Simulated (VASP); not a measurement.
# CsAg2 (P6/mmm) in VASP: a series of runs

The runs below take CsAg2 through relaxation of cell and atoms, relaxation of shape and atoms at fixed volume, with PBE.

Everything below comes from runs of VASP 6.6.1. Logs are shortened: lines on timing, memory, paths and dates and some standing lists are left out, and cuts for length are marked.

## (1) The cell of the first run

The structure is hexagonal, space group P6/mmm (No. 191). The conventional cell has a = 4.850 Å, b = 4.850 Å, c = 5.462 Å, α = 90.00°, β = 90.00°, γ = 120.00°. Within 5.1 Å of Cs (site symmetry 6/mmm) lie 12 Ag at 3.91 Å and 6 Cs at 4.85 Å. Within 3.7 Å of Ag (site symmetry -6m2) lie 3 Ag at 2.80 Å.

The cell was generated, and may not be a known phase.

## (2) Relaxation of cell and atoms, PBE

The input, INCAR:

```
SYSTEM = CsAg2
ALGO = Fast
EDIFF = 1E-6
EDIFFG = -0.01
ENCUT = 600
GGA = PE
IBRION = 2
ISIF = 3
ISMEAR = 0
LASPH = .TRUE.
LCHARG = .FALSE.
LREAL = .FALSE.
LWAVE = .FALSE.
NELM = 80
NSW = 100
PREC = Accurate
SIGMA = 0.1
```

The input, KPOINTS:

```
k-points
0
G
  12 12 8
  0 0 0
```

The input, POSCAR:

```
CsAg2
1.0
    4.8502327000      0.0000000000      0.0000000000
   -2.4251164000      4.2004248000      0.0000000000
    0.0000000000      0.0000000000      5.4618488000
Cs Ag
1 2
Direct
    0.0000000000      0.0000000000      0.5000000000
    0.3333333000      0.6666667000      0.0000000000
    0.6666667000      0.3333333000      0.0000000000
```

Potentials or basis: VASP PAW PBE potentials, release 64 (Cs_sv, Ag).

The run is started by

```console
$ cat potpaw_PBE.64/Cs_sv/POTCAR potpaw_PBE.64/Ag/POTCAR > POTCAR
$ mpirun -np 1 vasp_std > vasp.out
```

OUTCAR:

```text
SYSTEM = CsAg2
   EDIFF = 1E-6
   EDIFFG = -0.01
   ENCUT = 600
   GGA = PE
   IBRION = 2
   ISIF = 3
   ISMEAR = 0
   LASPH = .TRUE.
   LREAL = .FALSE.
   NELM = 80
   NSW = 100
   PREC = Accurate

 ion  position               nearest neighbor table
   1  0.000  0.000  0.500-
   2  0.333  0.667  0.000-   3 2.80   3 2.80   3 2.80
   3  0.667  0.333  0.000-   2 2.80   2 2.80   2 2.80

  LATTYP: Found a hexagonal cell.
 ALAT       =     4.8502327000
 C/A-ratio  =     1.1261003622

  Lattice vectors:

 A1 = (   4.8502327000,   0.0000000000,   0.0000000000)
 A2 = (  -2.4251164000,   4.2004248000,   0.0000000000)
 A3 = (   0.0000000000,   0.0000000000,   5.4618488000)

Analysis of symmetry for initial positions (statically):
=====================================================================
 Subroutine PRICEL returns:
 Original cell was already a primitive cell.

 Routine SETGRP: Setting up the symmetry group for a
 hexagonal supercell.

 Subroutine GETGRP returns: Found 24 space group operations
 (whereof 24 operations were pure point group operations)
 out of a pool of 24 trial point group operations.

The static configuration has the point symmetry D_6h.

Analysis of symmetry for dynamics (positions and initial velocities):
=====================================================================
 Subroutine PRICEL returns:
 Original cell was already a primitive cell.

 Routine SETGRP: Setting up the symmetry group for a
 hexagonal supercell.

 Subroutine GETGRP returns: Found 24 space group operations
 (whereof 24 operations were pure point group operations)
 out of a pool of 24 trial point group operations.

The dynamic configuration has the point symmetry D_6h.

 Subroutine INISYM returns: Found 24 space group operations
 (whereof 24 operations are pure point group operations),
 and found     1 'primitive' translations

----------------------------------------------------------------------------------------

                                     Primitive cell

  volume of cell :     111.2745

  direct lattice vectors                    reciprocal lattice vectors
     4.850232700  0.000000000  0.000000000     0.206175675  0.119035582  0.000000000
    -2.425116400  4.200424800  0.000000000     0.000000000  0.238071159  0.000000000
     0.000000000  0.000000000  5.461848800     0.000000000  0.000000000  0.183088188

  length of vectors
     4.850232700  4.850232783  5.461848800     0.238071163  0.238071159  0.183088188

  position of ions in fractional coordinates (direct lattice)
     0.000000000  0.000000000  0.500000000
     0.333333300  0.666666700  0.000000000
     0.666666700  0.333333300  0.000000000

  ion indices of the primitive-cell ions
   primitive index   ion index
                 1           1
                 2           2
                 3           3

----------------------------------------------------------------------------------------

 KPOINTS: k-points

Automatic generation of k-mesh.
 Grid dimensions read from file:
 generate k-points for:   12   12    8

 Generating k-lattice:

  Cartesian coordinates                     Fractional coordinates (reciprocal lattice)
     0.017181306  0.009919632  0.000000000     0.083333333  0.000000000  0.000000000
     0.000000000  0.019839263  0.000000000     0.000000000  0.083333333  0.000000000
     0.000000000  0.000000000  0.022886024     0.000000000  0.000000000  0.125000000

  Length of vectors
     0.019839264  0.019839263  0.022886024

  Shift w.r.t. Gamma in fractional coordinates (k-lattice)
     0.000000000  0.000000000  0.000000000

 Subroutine IBZKPT returns following result:
 ===========================================

 Found     95 irreducible k-points:

 Following reciprocal coordinates:
            Coordinates               Weight
  0.000000  0.000000  0.000000      1.000000
  0.083333  0.000000  0.000000      6.000000
  0.166667  0.000000  0.000000      6.000000
  0.250000  0.000000  0.000000      6.000000
  0.333333  0.000000  0.000000      6.000000
  0.416667  0.000000  0.000000      6.000000
[... 16 lines left out ...]
  0.250000  0.000000  0.125000     12.000000
  0.333333  0.000000  0.125000     12.000000
 [... further k-points ...]
   k-points           NKPTS =     95   k-points in BZ     NKDIM =     95   number of bands    NBANDS=     19
   number of dos      NEDOS =    301   number of ions     NIONS =      3
   total plane-waves  NPLWV =  76800
   dimension x,y,z NGX =    40 NGY =   40 NGZ =   48
   dimension x,y,z NGXF=    80 NGYF=   80 NGZF=   96
   ions per type =               1   2
   NGX,Y,Z   is equivalent  to a cutoff of  13.71, 13.71, 14.61 a.u.
   NGXF,Y,Z  is equivalent  to a cutoff of  27.42, 27.42, 29.22 a.u.
 SYSTEM =  CsAg2
   PREC   = accura    normal or accurate (medium, high low for compatibility)
   ISTART =      0    job   : 0-new  1-cont  2-samecut
   ICHARG =      2    charge: 1-file 2-atom 10-const
   ISPIN  =      1    spin polarized calculation?
   LNONCOLLINEAR =      F non collinear calculations
   LSORBIT =      F    spin-orbit coupling
   LASPH  =      T    aspherical Exc in radial PAW
   ENCUT  =  600.0 eV  44.10 Ry    6.64 a.u.   9.69  9.69 10.91*2*pi/ulx,y,z
   NELM   =     80;   NELMIN=  2; NELMDL= -5     # of ELM steps
   EDIFF  = 0.1E-05   stopping-criterion for ELM
   LREAL  =      F    real-space projection
   EDIFFG = -.1E-01   stopping-criterion for IOM
   NSW    =    100    number of steps for IOM
   IBRION =      2    ionic relax: 0-MD 1-quasi-New 2-CG
   NFREE  =      1    steps in history (QN), initial steepest desc. (CG)
   ISIF   =      3    stress and relaxation
   ISYM   =      2    0-nonsym 1-usesym 2-fastsym
   POTIM  = 0.5000    time-step for ionic-motion
   TEBEG  =    0.0;   TEEND  =   0.0 temperature during run
   PSTRESS=    0.0 pullay stress
   NELECT =      31.0000    total number of electrons
   NUPDOWN=      -1.0000    fix difference up-down
   EMIN   =  10.00;   EMAX   =-10.00  energy-range for DOS
   EFERMI =   0.00;   METHOD = LEGACY
   ISMEAR =     0;   SIGMA  =   0.10  broadening in eV -4-tet -1-fermi 0-gaus
   EFERMI_NEDOS =   21; number of points for ismear=-14 and -15
   IALGO  =     68    algorithm
   IMIX   =      4    mixing-type and parameters
     AMIX     =   0.40;   BMIX     =  1.00
     AMIX_MAG =   1.60;   BMIX_MAG =  1.00
  volume/ion in A,a.u.               =      37.09       250.31
  Fermi-wavevector in a.u.,A,eV,Ry     =   1.069211  2.020517 15.554357  1.143213
  Thomas-Fermi vector in A             =   2.204884
   LORBIT       =      0    0 simple, 1 ext, 2 COOP (PROOUT), +10 PAW based schemes
   GGA     = PE    functional components
   LHFCALC =     F    Hartree Fock is set to
   AEXX    =    0.0000 exact exchange contribution
   IVDW    =     0    specifies the selected vdW correction
   LEPSILON=     F    determine dielectric tensor
   LRPA    =     F    only Hartree local field effects (RPA)
 conjugate gradient relaxation of ions
 non-spin polarized calculation
 RMM-DIIS sequential band-by-band and
 Gauss-broadening in eV      SIGMA  =   0.10
  energy-cutoff  :      600.00
  volume of cell :      111.27
 maximum number of plane-waves:      3742
 NGX is ok and might be reduce to    40

 number of electron      30.9999996 magnetization

 Free energy of the ion-electron system (eV)
  ---------------------------------------------------
  ext. energy  EPLUGINS =         0.00000000
  ---------------------------------------------------
  free energy    TOTEN  =        -6.05176393 eV

  energy without entropy =       -6.04914048  energy(sigma->0) =       -6.05045221

 E-fermi :   2.8321     XC(G=0):  -8.3585

 val. band max:        2.7236365657   @ k =   0.4167   0.0000   0.5000
 cond. band min:       2.8460459090   @ k =   0.0833   0.0833   0.3750
 fundamental gap:      0.1224093433
 Fermi energy:         2.8321466635

 k-point     1 :       0.0000    0.0000    0.0000
  band No.  band energies     occupation
      1     -19.6011      2.00000
      2      -6.3808      2.00000
      3      -6.3516      2.00000
      4      -6.3516      2.00000
      5      -2.0184      2.00000
      6      -1.4455      2.00000
[... 11 lines left out ...]
     18       5.8055      0.00000
     19       5.8055      0.00000

 k-point     2 :       0.0833    0.0000    0.0000
  band No.  band energies     occupation
      1     -19.5996      2.00000
      2      -6.3797      2.00000
      3      -6.3778      2.00000
      4      -6.3569      2.00000
      5      -1.9890      2.00000
      6      -1.4566      2.00000
[... 11 lines left out ...]
     18       5.4536      0.00000
     19       5.8348      0.00000

 k-point     3 :       0.1667    0.0000    0.0000
  band No.  band energies     occupation
      1     -19.5955      2.00000
      2      -6.4542      2.00000
      3      -6.3712      2.00000
      4      -6.3697      2.00000
      5      -1.9174      2.00000
      6      -1.5392      2.00000
[... 11 lines left out ...]
     18       5.4143      0.00000
     19       5.8929      0.00000

 k-point     4 :       0.2500    0.0000    0.0000
  band No.  band energies     occupation
      1     -19.5899      2.00000
      2      -6.5511      2.00000
      3      -6.3906      2.00000
      4      -6.3587      2.00000
      5      -1.8545      2.00000
      6      -1.6406      2.00000
[... 407 lines left out ...]
     18       5.8969      0.00000
     19       5.9333      0.00000

 k-point    23 :       0.2500    0.0000    0.1250
  band No.  band energies     occupation
      1     -19.5895      2.00000
      2      -6.5480      2.00000
      3      -6.3905      2.00000
      4      -6.3777      2.00000
      5      -1.8545      2.00000
      6      -1.6418      2.00000
[... 11 lines left out ...]
     18       5.8461      0.00000
     19       5.8602      0.00000

 k-point    24 :       0.3333    0.0000    0.1250
  band No.  band energies     occupation
      1     -19.5839      2.00000
      2      -6.6387      2.00000
      3      -6.4101      2.00000
      4      -6.3638      2.00000
      5      -1.8752      2.00000
      6      -1.7200      2.00000
[... 11 lines left out ...]
     18       5.6727      0.00000
     19       5.6960      0.00000

 [... further k-points ...]

------------------------ aborting loop because EDIFF is reached ----------------------------------------

  FORCE on cell =-STRESS in cart. coord.  units (eV):
  Direction    XX          YY          ZZ          XY          YZ          ZX
  --------------------------------------------------------------------------------------
  -------------------------------------------------------------------------------------
  Total       -0.0023978     -0.0023978      0.0009262      0.0000000     -0.0000000      0.0000000
  in kB       -0.0345250     -0.0345250      0.0133363      0.0000000     -0.0000000      0.0000000
  external PRESSURE =      -0.0185712 kB  Pullay stress =       0.0000000 kB

 VOLUME and BASIS-vectors are now :
 -----------------------------------------------------------------------------
  energy-cutoff  :      600.00
  volume of cell :      111.27
      direct lattice vectors                 reciprocal lattice vectors
     4.850232700  0.000000000  0.000000000     0.206175675  0.119035582  0.000000000
    -2.425116400  4.200424800  0.000000000     0.000000000  0.238071159  0.000000000
     0.000000000  0.000000000  5.461848800     0.000000000  0.000000000  0.183088188

 POSITION                                       TOTAL-FORCE (eV/Angst)
 -----------------------------------------------------------------------------------
      0.00000      0.00000      2.73092        -0.000000      0.000000      0.000000
     -0.00000      2.80028      0.00000         0.000000      0.000000      0.000000
      2.42512      1.40014      0.00000        -0.000000     -0.000000      0.000000
 -----------------------------------------------------------------------------------
    total drift:                               -0.000000      0.000000      0.000000

  FREE ENERGIE OF THE ION-ELECTRON SYSTEM (eV)
  ---------------------------------------------------
  free  energy   TOTEN  =        -6.0517639316 eV

  energy  without entropy=       -6.0491404841  energy(sigma->0) =       -6.05045221

 reached required accuracy - stopping structural energy minimisation
```

It took 4.6 min on 1 thread of Intel Xeon 6975P-C (Granite Rapids), shared host; peak memory 0.43 GiB.

Results:

```
Free energy             : -6.0518 eV
Pressure after relaxing : 0.0 GPa
Band gap on the k mesh  : zero (an odd number of electrons rules out a gap without spin polarisation)
```

Final structure:
```
Cs Ag
1.0
     4.85023    0.00000    0.00000
    -2.42512    4.20042    0.00000
     0.00000    0.00000    5.46185
Cs Ag
1 2
Direct
  0.00000 0.00000 0.50000
  0.33333 0.66667 0.00000
  0.66667 0.33333 0.00000
```

Caveat: spin-orbit coupling is left out, which moves the levels of the heavy elements.

## (3) Relaxation of shape and atoms at fixed volume, PBE (38.20 Å³/atom)

This run uses another cell than the first one, of 38.20 Å³/atom.

The input, INCAR:

```
PREC     = Accurate       # precision mode
ENCUT    = 600            # plane-wave cutoff, eV
EDIFF    = 1E-6           # SCF threshold, eV
ISMEAR   = 0              # smearing method
SIGMA    = 0.1            # smearing width, eV
LREAL    = False          # projectors in reciprocal space
LASPH    = True           # aspherical terms in the spheres
NELM     = 80             # most SCF steps
ALGO     = Fast           # electronic algorithm
ISIF     = 4              # what is computed and relaxed
LWAVE    = False          # write WAVECAR
LCHARG   = False          # write CHGCAR
GGA      = PE             # functional
IBRION   = 2              # ionic algorithm
NSW      = 50             # ionic steps
EDIFFG   = -0.01          # ionic threshold
```

The input, KPOINTS:

```
Automatic mesh
0
Gamma
  12 12 8
```

The input, POSCAR:

```
CsAg2
1.0
    4.8982579686      0.0000000292      0.0000000000
   -2.4491290096      4.2420158205      0.0000000000
    0.0000000000      0.0000000000      5.5159300281
Cs Ag
1 2
Direct
    0.0000000000      0.0000000000      0.5000000000
    0.3333333333      0.6666666667      0.0000000000
    0.6666666667      0.3333333333      0.0000000000
```

Potentials or basis: VASP PAW PBE potentials, release 64 (Cs_sv, Ag).

The run is started by

```console
$ cat potpaw_PBE.64/Cs_sv/POTCAR potpaw_PBE.64/Ag/POTCAR > POTCAR
$ mpirun -np 1 vasp_std > vasp.out
```

It took 8.7 min on 1 thread of Intel Xeon 6975P-C (Granite Rapids), shared host; peak memory 0.44 GiB.

Results (log left out):

| Item | Value |
| --- | --- |
| Free energy | -6.0474 eV |
| Energy gained by relaxing | 0.1 meV/atom |
| Ionic steps | 3 |
| Pressure after relaxing | -0.5 GPa |
| Band gap on the k mesh | zero (an odd number of electrons rules out a gap without spin polarisation) |

Step by step:
| step | energy change (eV) | largest force (eV/Å) | pressure (GPa) | volume (Å³) |
| --- | --- | --- | --- | --- |
| 1 | 0.0000 | 0.0000 | -0.50 | 114.61 |
| 2 | -0.0002 | 0.0000 | -0.47 | 114.61 |
| 3 | -0.0004 | 0.0000 | -0.46 | 114.61 |

Final structure:
```xyz
3
Lattice="4.8836 0.0000 0.0000 -2.4418 4.2293 0.0000 0.0000 0.0000 5.5492" Properties=species:S:1:pos:R:3 pbc="T T T"
Cs    0.0000    0.0000    2.7746
Ag    0.0000    2.8195    0.0000
Ag    2.4418    1.4098    0.0000
```

Levels at points of the mesh, in eV from the Fermi level:
| k point | band 14 | band 15 | band 16 | band 17 | band 18 | band 19 |
| --- | --- | --- | --- | --- | --- | --- |
| (0.00, 0.00, 0.00) | -3.48 | -3.48 | 2.21 | 2.25 | 2.98 | 2.98 |
| (0.50, 0.00, 0.00) | -3.08 | -1.40 | -1.31 | 1.91 | 2.66 | 2.81 |
| (0.00, 0.00, 0.50) | -3.44 | -2.83 | -0.60 | 4.10 | 4.10 | 4.54 |
| (0.50, 0.00, 0.50) | -3.08 | -1.66 | -0.47 | 1.39 | 1.94 | 2.24 |

Caveat: spin-orbit coupling is left out, which moves the levels of the heavy elements.

The gap in the log of VASP goes by the Fermi energy; the results here count the filled bands.